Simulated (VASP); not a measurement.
# CdS (F-43m) in VASP: single point with r2SCAN

Aim: the single point of CdS with r2SCAN.

Everything below comes from runs of VASP 6.6.1. Logs are shortened: lines on timing, memory, paths and dates and some standing lists are left out, and cuts for length are marked.

### Step 1. The cell of the first run

The structure is cubic, space group F-43m (No. 216). Conventional cell: a = 5.927 Å, b = 5.927 Å, c = 5.927 Å, α = 90.00°, β = 90.00°, γ = 90.00°. Cd (site symmetry -43m) has 4 S at 2.57 Å within 3.4 Å. Within 3.4 Å of S (site symmetry -43m) lie 4 Cd at 2.57 Å.

### Step 2. Single point, r2SCAN

POSCAR reads:

```
CdS
1.0
    4.1909899016      0.0000000000      0.0000000000
    0.0000000000      5.9269547729      0.0000000000
    0.0000000000      0.0000000000      4.1909899016
Cd S
2 2
Direct
    0.0000000000      0.0000000000      0.0000058500
    0.5000000000      0.5000000000      0.5000058500
    0.5000000000      0.2500000000      0.0000058500
    0.0000000000      0.7500000000      0.5000058500
```

INCAR.step1 reads:

```
  ALGO = Normal
  EDIFF = 1E-5
  ENCUT = 550
  GGA = PE
  GGA_COMPAT = F
  ISMEAR = 0
  LASPH = T
  LCHARG = F
  LREAL = F
  LWAVE = T
  NBANDS = 26
  NELM = 120
  PREC = Accurate
  SIGMA = 0.02
```

INCAR.step2 reads:

```
  ALGO = Normal
  EDIFF = 1E-6
  ENCUT = 550
  GGA_COMPAT = F
  ISIF = 2
  ISMEAR = 0
  ISTART = 1
  LASPH = T
  LCHARG = T
  LELF = T
  LMIXTAU = T
  LREAL = F
  LVHAR = T
  LWAVE = F
  METAGGA = R2SCAN
  NBANDS = 26
  NELM = 120
  PREC = Accurate
  SIGMA = 0.02
```

KPOINTS reads:

```
k-points
0
Gamma
  6 6 6
```

Potentials or basis: VASP PAW PBE potentials, release 64 (Cd, S).

On the command line:

```sh
cat potpaw_PBE.64/Cd/POTCAR potpaw_PBE.64/S/POTCAR > POTCAR
cp INCAR.step1 INCAR
mpirun -np 1 vasp_std > vasp.out
cp INCAR.step2 INCAR
mpirun -np 1 vasp_std > vasp.out
```

OUTCAR:

```text
EDIFF = 1E-6
   ENCUT = 550
   ISIF = 2
   ISMEAR = 0
   ISTART = 1
   LASPH = T
   LREAL = F
   METAGGA = R2SCAN
   NELM = 120
   PREC = Accurate

 ion  position               nearest neighbor table
   1  0.000  0.000  0.000-   3 2.57   4 2.57   4 2.57   3 2.57
   2  0.500  0.500  0.500-   3 2.57   4 2.57   3 2.57   4 2.57
   3  0.500  0.250  0.000-   1 2.57   2 2.57   2 2.57   1 2.57
   4  0.000  0.750  0.500-   1 2.57   2 2.57   1 2.57   2 2.57

  LATTYP: Found a simple tetragonal cell.
 ALAT       =     4.1909899016
 C/A-ratio  =     1.4142135658

  Lattice vectors:

 A1 = (  -4.1909899016,   0.0000000000,   0.0000000000)
 A2 = (   0.0000000000,   0.0000000000,   4.1909899016)
 A3 = (   0.0000000000,   5.9269547729,   0.0000000000)

Analysis of symmetry for initial positions (statically):
=====================================================================
 Subroutine PRICEL returns following result:

  LATTYP: Found a face centered cubic cell.
 ALAT       =     5.9269547658

  Lattice vectors:

 A1 = (  -2.0954949508,   2.9634773864,   2.0954949508)
 A2 = (   0.0000000000,   0.0000000000,   4.1909899016)
 A3 = (   2.0954949508,   2.9634773865,   2.0954949508)

   2 primitive cells build up your supercell.

 Routine SETGRP: Setting up the symmetry group for a
 simple tetragonal supercell.

 Subroutine GETGRP returns: Found  8 space group operations
 (whereof  4 operations were pure point group operations)
 out of a pool of 16 trial point group operations.

The static configuration has the point symmetry     .
 The point group associated with its full space group is D_2d.

Analysis of symmetry for dynamics (positions and initial velocities):
=====================================================================
 Subroutine PRICEL returns following result:

  LATTYP: Found a face centered cubic cell.
 ALAT       =     5.9269547658

  Lattice vectors:

 A1 = (  -2.0954949508,   2.9634773864,   2.0954949508)
 A2 = (   0.0000000000,   0.0000000000,   4.1909899016)
 A3 = (   2.0954949508,   2.9634773865,   2.0954949508)

   2 primitive cells build up your supercell.

 Routine SETGRP: Setting up the symmetry group for a
 simple tetragonal supercell.

 Subroutine GETGRP returns: Found  8 space group operations
 (whereof  4 operations were pure point group operations)
 out of a pool of 16 trial point group operations.

The dynamic configuration has the point symmetry D_2d.
 The point group associated with its full space group is D_2d.

 Subroutine INISYM returns: Found  8 space group operations
 (whereof  4 operations are pure point group operations),
 and found     2 'primitive' translations

----------------------------------------------------------------------------------------

                                     Primitive cell

  volume of cell :      52.0517

  direct lattice vectors                    reciprocal lattice vectors
    -2.095494951  2.963477386  2.095494951    -0.238607113  0.168720707  0.000000000
     0.000000000  0.000000000  4.190989902     0.000000000 -0.168720707  0.238607113
     2.095494951  2.963477386  2.095494951     0.238607113  0.168720707  0.000000000

  length of vectors
     4.190989907  4.190989902  4.190989907     0.292232837  0.292232837  0.292232837

  position of ions in fractional coordinates (direct lattice)
     0.000000000  0.000005850  0.000000000
     0.750000000  0.750005850  0.750000000

  ion indices of the primitive-cell ions
   primitive index   ion index
                 1           1
                 2           3

----------------------------------------------------------------------------------------

 KPOINTS: k-points

Automatic generation of k-mesh.
 Grid dimensions read from file:
 generate k-points for:    6    6    6

 Generating k-lattice:

  Cartesian coordinates                     Fractional coordinates (reciprocal lattice)
     0.039767852  0.000000000  0.000000000     0.166666667  0.000000000  0.000000000
     0.000000000  0.028120118  0.000000000     0.000000000  0.166666667  0.000000000
     0.000000000  0.000000000  0.039767852     0.000000000  0.000000000  0.166666667

  Length of vectors
     0.039767852  0.028120118  0.039767852

  Shift w.r.t. Gamma in fractional coordinates (k-lattice)
     0.000000000  0.000000000  0.000000000

 Subroutine IBZKPT returns following result:
 ===========================================

 Found     40 irreducible k-points:

 Following reciprocal coordinates:
            Coordinates               Weight
  0.000000  0.000000  0.000000      1.000000
  0.166667  0.000000  0.000000      4.000000
  0.333333  0.000000  0.000000      4.000000
  0.500000  0.000000  0.000000      2.000000
  0.000000  0.166667  0.000000      2.000000
  0.166667  0.166667  0.000000      8.000000
[... 16 lines left out ...]
  0.166667  0.333333  0.166667      8.000000
  0.333333  0.333333  0.166667     16.000000
 [... further k-points ...]
   k-points           NKPTS =     40   k-points in BZ     NKDIM =     40   number of bands    NBANDS=     26
   number of dos      NEDOS =    301   number of ions     NIONS =      4
   total plane-waves  NPLWV =  49152
   dimension x,y,z NGX =    32 NGY =   48 NGZ =   32
   dimension x,y,z NGXF=    64 NGYF=   96 NGZF=   64
   ions per type =               2   2
   NGX,Y,Z   is equivalent  to a cutoff of  12.69, 13.46, 12.69 a.u.
   NGXF,Y,Z  is equivalent  to a cutoff of  25.39, 26.93, 25.39 a.u.
 SYSTEM =  unknown system
   PREC   = accura    normal or accurate (medium, high low for compatibility)
   ISTART =      1    job   : 0-new  1-cont  2-samecut
   ICHARG =      0    charge: 1-file 2-atom 10-const
   ISPIN  =      1    spin polarized calculation?
   LNONCOLLINEAR =      F non collinear calculations
   LSORBIT =      F    spin-orbit coupling
   LASPH  =      T    aspherical Exc in radial PAW
   ENCUT  =  550.0 eV  40.42 Ry    6.36 a.u.   8.01 11.33  8.01*2*pi/ulx,y,z
   NELM   =    120;   NELMIN=  2; NELMDL=  0     # of ELM steps
   EDIFF  = 0.1E-05   stopping-criterion for ELM
   LREAL  =      F    real-space projection
   EDIFFG = 0.1E-04   stopping-criterion for IOM
   NSW    =      0    number of steps for IOM
   IBRION =     -1    ionic relax: 0-MD 1-quasi-New 2-CG
   NFREE  =      0    steps in history (QN), initial steepest desc. (CG)
   ISIF   =      2    stress and relaxation
   ISYM   =      2    0-nonsym 1-usesym 2-fastsym
   POTIM  = 0.5000    time-step for ionic-motion
   TEBEG  =    0.0;   TEEND  =   0.0 temperature during run
   PSTRESS=    0.0 pullay stress
   NELECT =      36.0000    total number of electrons
   NUPDOWN=      -1.0000    fix difference up-down
   EMIN   =  10.00;   EMAX   =-10.00  energy-range for DOS
   EFERMI =   0.00;   METHOD = LEGACY
   ISMEAR =     0;   SIGMA  =   0.02  broadening in eV -4-tet -1-fermi 0-gaus
   EFERMI_NEDOS =   21; number of points for ismear=-14 and -15
   IALGO  =     38    algorithm
   IMIX   =      4    mixing-type and parameters
     AMIX     =   0.40;   BMIX     =  1.00
     AMIX_MAG =   1.60;   BMIX_MAG =  1.00
  volume/ion in A,a.u.               =      26.03       175.63
  Fermi-wavevector in a.u.,A,eV,Ry     =   1.149090  2.171465 17.965240  1.320408
  Thomas-Fermi vector in A             =   2.285762
   LORBIT       =      0    0 simple, 1 ext, 2 COOP (PROOUT), +10 PAW based schemes
   METAGGA = R2SCAN    functional components
   LHFCALC =     F    Hartree Fock is set to
   AEXX    =    0.0000 exact exchange contribution
   IVDW    =     0    specifies the selected vdW correction
   LEPSILON=     F    determine dielectric tensor
   LRPA    =     F    only Hartree local field effects (RPA)
 non-spin polarized calculation
 Gauss-broadening in eV      SIGMA  =   0.02
  energy-cutoff  :      550.00
  volume of cell :      104.10
 maximum number of plane-waves:      3092
   NGX = 17   NGY = 23   NGZ = 17

 number of electron      36.0000021 magnetization

 Free energy of the ion-electron system (eV)
  ---------------------------------------------------
  ext. energy  EPLUGINS =         0.00000000
  ---------------------------------------------------
  free energy    TOTEN  =       -59.36426708 eV

  energy without entropy =      -59.36426708  energy(sigma->0) =      -59.36426708

 E-fermi :   0.7791     XC(G=0):  -9.4982

 val. band max:        0.6501109497   @ k =   0.0000   0.0000   0.0000
 cond. band min:       2.1298612972   @ k =   0.0000   0.0000   0.0000
 fundamental gap:      1.4797503475
 Fermi energy:         0.7790589943

 k-point     1 :       0.0000    0.0000    0.0000
  band No.  band energies     occupation
      1     -11.9338      2.00000
      2     -11.4296      2.00000
      3      -7.1575      2.00000
      4      -7.1575      2.00000
      5      -7.1574      2.00000
      6      -6.9340      2.00000
[... 18 lines left out ...]
     25      10.2189      0.00000
     26      11.8972      0.00000

 k-point     2 :       0.1667    0.0000    0.0000
  band No.  band energies     occupation
      1     -11.8676      2.00000
      2     -11.4323      2.00000
      3      -7.1371      2.00000
      4      -7.1241      2.00000
      5      -7.0962      2.00000
      6      -6.9450      2.00000
[... 18 lines left out ...]
     25       9.8206      0.00000
     26      10.8412      0.00000

 k-point     3 :       0.3333    0.0000    0.0000
  band No.  band energies     occupation
      1     -11.7097      2.00000
      2     -11.4605      2.00000
      3      -7.0819      2.00000
      4      -7.0585      2.00000
      5      -6.9821      2.00000
      6      -6.9247      2.00000
[... 572 lines left out ...]
 k-point    23 :       0.1667    0.3333    0.1667
  band No.  band energies     occupation
      1     -11.7097      2.00000
      2     -11.5216      2.00000
      3      -7.0819      2.00000
      4      -7.0585      2.00000
      5      -6.9806      2.00000
      6      -6.9711      2.00000
[... 18 lines left out ...]
     25       8.3322      0.00000
     26       9.9654      0.00000

 k-point    24 :       0.3333    0.3333    0.1667
  band No.  band energies     occupation
      1     -11.6057      2.00000
      2     -11.4983      2.00000
      3      -7.0444      2.00000
      4      -7.0250      2.00000
      5      -7.0017      2.00000
      6      -6.9743      2.00000
[... 18 lines left out ...]
     25       8.7233      0.00000
     26       9.3228      0.00000

 [... further k-points ...]

------------------------ aborting loop because EDIFF is reached ----------------------------------------

  FORCE on cell =-STRESS in cart. coord.  units (eV):
  Direction    XX          YY          ZZ          XY          YZ          ZX
  --------------------------------------------------------------------------------------
  -------------------------------------------------------------------------------------
  Total       -0.7525135     -0.7602586     -0.7525135     -0.0000000      0.0000000      0.0000000
  in kB      -11.5813731    -11.7005724    -11.5813731     -0.0000000      0.0000000      0.0000000
  external PRESSURE =     -11.6211062 kB  Pullay stress =       0.0000000 kB

 VOLUME and BASIS-vectors are now :
 -----------------------------------------------------------------------------
  energy-cutoff  :      550.00
  volume of cell :      104.10
      direct lattice vectors                 reciprocal lattice vectors
     4.190989902  0.000000000  0.000000000     0.238607113  0.000000000  0.000000000
     0.000000000  5.926954773  0.000000000     0.000000000  0.168720707  0.000000000
     0.000000000  0.000000000  4.190989902     0.000000000  0.000000000  0.238607113

 POSITION                                       TOTAL-FORCE (eV/Angst)
 -----------------------------------------------------------------------------------
      0.00000      0.00000      0.00002        -0.000000     -0.000000     -0.000000
      2.09549      2.96348      2.09552         0.000000     -0.000000     -0.000000
      2.09549      1.48174      0.00002        -0.000000      0.000000      0.000000
      0.00000      4.44522      2.09552         0.000000      0.000000     -0.000000
 -----------------------------------------------------------------------------------
    total drift:                                0.000000     -0.000000     -0.023547

  FREE ENERGIE OF THE ION-ELECTRON SYSTEM (eV)
  ---------------------------------------------------
  free  energy   TOTEN  =       -59.3642670815 eV

  energy  without entropy=      -59.3642670815  energy(sigma->0) =      -59.36426708
```

Run time: 4.4 min. Hardware: 1 thread of Intel Xeon (Emerald Rapids), shared host; peak memory 0.29 GiB.

What came out:

| Item | Value |
| --- | --- |
| Free energy | -59.3643 eV |
| Pressure | -1.2 GPa |
| Band gap on the k mesh | 1.48 eV |

Levels at points of the mesh, in eV from the valence-band top:
| k point | band 15 | band 16 | band 17 | band 18 | band 19 | band 20 | band 21 | band 22 |
| --- | --- | --- | --- | --- | --- | --- | --- | --- |
| (0.00, 0.00, 0.00) | -1.76 | 0.00 | 0.00 | 0.00 | 1.48 | 3.91 | 4.69 | 7.08 |
| (0.50, 0.00, 0.00) | -1.91 | -1.91 | -0.72 | -0.72 | 4.63 | 4.63 | 6.49 | 6.49 |
| (0.00, 0.50, 0.00) | -0.95 | -0.95 | -0.95 | -0.95 | 3.89 | 3.89 | 5.26 | 5.26 |
| (0.50, 0.50, 0.00) | -0.70 | -0.70 | -0.70 | -0.70 | 3.40 | 3.40 | 7.47 | 7.47 |
| (0.50, 0.00, 0.50) | -1.76 | -1.76 | -1.76 | -1.76 | 3.91 | 3.91 | 4.69 | 4.69 |
| (0.50, 0.50, 0.50) | -2.10 | -2.10 | -2.09 | -2.09 | 5.73 | 5.73 | 5.75 | 5.75 |

Caveat: the PAW data sets were made with another functional, which shifts forces and pressure a little.
